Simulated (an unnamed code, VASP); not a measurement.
Two plane-wave programs on C18N

The input INCAR:

```
PREC = Accurate
ENCUT = 520
EDIFF = 1E-7
ISMEAR = 0
SIGMA = 0.05
LREAL = Auto
LASPH = T
NELM = 150
ALGO = Normal
ISIF = 2
LWAVE = F
LCHARG = F
ISPIN = 2
MAGMOM = 0 0 0 0 0 0 0 0 0 0 0 0 0 0 0 0 0 0 1
LORBIT = 11
GGA = PE
IBRION = 2
NSW = 80
EDIFFG = -0.03
```

The input KPOINTS:

```
Automatic mesh
0
Gamma
  2 2 1
```

POSCAR

```
C18N
1.0
    7.3980000000      0.0000000000      0.0000000000
   -3.6990000000      6.4068560000      0.0000000000
    0.0000000000      0.0000000000     12.0000000000
C N
18 1
Direct
    0.0000000000      0.0000000000      0.0833333000
    0.2222222000      0.1111111000      0.0833333000
    0.0000000000      0.3333333000      0.0833333000
    0.2222222000      0.4444444000      0.0833333000
    0.0000000000      0.6666667000      0.0833333000
    0.2222222000      0.7777778000      0.0833333000
    0.3333333000      0.0000000000      0.0833333000
    0.5555556000      0.1111111000      0.0833333000
    0.3333333000      0.3333333000      0.0833333000
    0.5555556000      0.4444444000      0.0833333000
    0.3333333000      0.6666667000      0.0833333000
    0.5555556000      0.7777778000      0.0833333000
    0.6666667000      0.0000000000      0.0833333000
    0.8888889000      0.1111111000      0.0833333000
    0.6666667000      0.3333333000      0.0833333000
    0.8888889000      0.4444444000      0.0833333000
    0.6666667000      0.6666667000      0.0833333000
    0.8888889000      0.7777778000      0.0833333000
    0.1083634000      0.0424237000      0.1950000000
```

Input for the unnamed code:

```yaml
crystal:
  lattice:
    - [7.398, 0.0, 0.0]
    - [-3.699, 6.406856, 0.0]
    - [0.0, 0.0, 12.0]
  atoms:
    - { symbol: C, position: [0.0, 0.0, 0.0833333] }
    - { symbol: C, position: [0.2222222, 0.1111111, 0.0833333] }
    - { symbol: C, position: [0.0, 0.3333333, 0.0833333] }
    - { symbol: C, position: [0.2222222, 0.4444444, 0.0833333] }
    - { symbol: C, position: [0.0, 0.6666667, 0.0833333] }
    - { symbol: C, position: [0.2222222, 0.7777778, 0.0833333] }
    - { symbol: C, position: [0.3333333, 0.0, 0.0833333] }
    - { symbol: C, position: [0.5555556, 0.1111111, 0.0833333] }
    - { symbol: C, position: [0.3333333, 0.3333333, 0.0833333] }
    - { symbol: C, position: [0.5555556, 0.4444444, 0.0833333] }
    - { symbol: C, position: [0.3333333, 0.6666667, 0.0833333] }
    - { symbol: C, position: [0.5555556, 0.7777778, 0.0833333] }
    - { symbol: C, position: [0.6666667, 0.0, 0.0833333] }
    - { symbol: C, position: [0.8888889, 0.1111111, 0.0833333] }
    - { symbol: C, position: [0.6666667, 0.3333333, 0.0833333] }
    - { symbol: C, position: [0.8888889, 0.4444444, 0.0833333] }
    - { symbol: C, position: [0.6666667, 0.6666667, 0.0833333] }
    - { symbol: C, position: [0.8888889, 0.7777778, 0.0833333] }
    - { symbol: "N", position: [0.1083634, 0.0424237, 0.195], spin: 1.0 }
magnetization:
  spin_polarized: true
basis:
  ecutwfc: 420.0
kpoints:
  mp_grid: { grid: [2, 2, 1] }
hamiltonian:
  xc: pbe
scf:
  occupations: { method: gaussian, width: 0.05 }
  lower_state_search: "off"
relax:
  f_tol: 0.03
  max_steps: 60
  adjacent_minimum: "off"
```

Alike in both runs: task relaxation of the atoms; functional PBE; k mesh 2 × 2 × 1; occupations gaussian, width 0.05 eV; collinear spin.

|  | VASP | unnamed code |
| --- | --- | --- |
| version | VASP 6.6.1 | unnamed code |
| potentials or method | VASP PAW PBE potentials, release 64 (C, N) | scalar-relativistic, plane waves, PAW |
| plane-wave cutoff (eV) | 520 | 420 |
| valence electrons in the cell | 77 | 77 |

The unnamed code gave:

| Item | Value |
| --- | --- |
| net moment per atom (μB) | 0.03 |
| size of the moment on the site where the two differ most (μB) | 0.28 |

Problem. Which values does VASP return?

Solution. net moment per atom (μB): 0.03; size of the moment on the site where the two differ most (μB): 0.37.

Site moments also hang on the region over which each program counts them. The unnamed code's warnings: filled band counts differ across k points, seeded moment not kept.

The k mesh is coarse, so the values compare programs but aren't converged.

How long it took:

|  | unnamed code | VASP |
| --- | --- | --- |
| wall time | 90 s | not given |
| run on | 2 threads | 4 cores (one MPI rank each) |
| processor | Arm Neoverse V1 | Intel Xeon 6975P-C (Granite Rapids) |
| launch command | `dft run input.yaml --threads 2 --pin off --max-ram 5120MiB --backend cpu --events-out ev --progress --plain --runs-dir out` | `mpirun -np 4 vasp_std > vasp.out` |

Each time is that of a single run on a shared host, so it is rough. The unnamed code's time covers its whole relaxation, of 8 steps. The unnamed code was a development build.
